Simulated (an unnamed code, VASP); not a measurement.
Two plane-wave programs on Cu4W

```
CELL_PARAMETERS angstrom
4.08119 0.00000 0.00000
-2.04060 3.53442 0.00000
0.00000 0.00000 4.92095
ATOMIC_POSITIONS crystal
Cu 0.00000 0.00000 0.00000
Cu 0.50000 0.00000 0.50000
Cu 0.00000 0.50000 0.50000
Cu 0.50000 0.50000 0.50000
W 0.00000 0.00000 0.50000
```

Alike in both runs: task relaxation of cell and atoms; functional PBE; k mesh 6 × 6 × 4; occupations gaussian, width 0.1 eV; no spin polarisation.

|  | VASP | unnamed code |
| --- | --- | --- |
| version | VASP 6.6.1 | unnamed code |
| potentials or method | VASP PAW PBE potentials, release 64 (Cu, W_sv), cutoff 600 eV | scalar-relativistic, plane waves, PAW |
| valence electrons in the cell | 58 | 90 |

```csv
,VASP,unnamed code,unnamed code less VASP
"gap on the k mesh at the Fermi level, each at its own relaxed structure (eV)",none,none,-
relaxed volume (Å³/atom),20.98,20.93,-0.045
relaxed cell length with the largest relative difference (Å),4.845,4.838,-0.0069
```

A gap of «none» marks a metal or a gap that the smearing closes. VASP's potentials hold 58 valence electrons a cell and the unnamed code's 90, so a difference there can come from the potentials and not from the codes.

Spin-orbit coupling is off throughout. Noted on VASP's run: the volume moved by over 15 %.

Time and hardware:

- unnamed code: 42 s of wall time on 1 thread of an Intel Xeon 6975P-C (Granite Rapids), started by `dft run input.yaml --threads 1 --pin off --max-ram 2560MiB --backend cpu --events-out ev --progress --plain --runs-dir out`.

Each run was timed once on a host shared with other jobs, which can slow it. The unnamed code's time covers its whole relaxation, of 11 steps. The unnamed code was a development build.
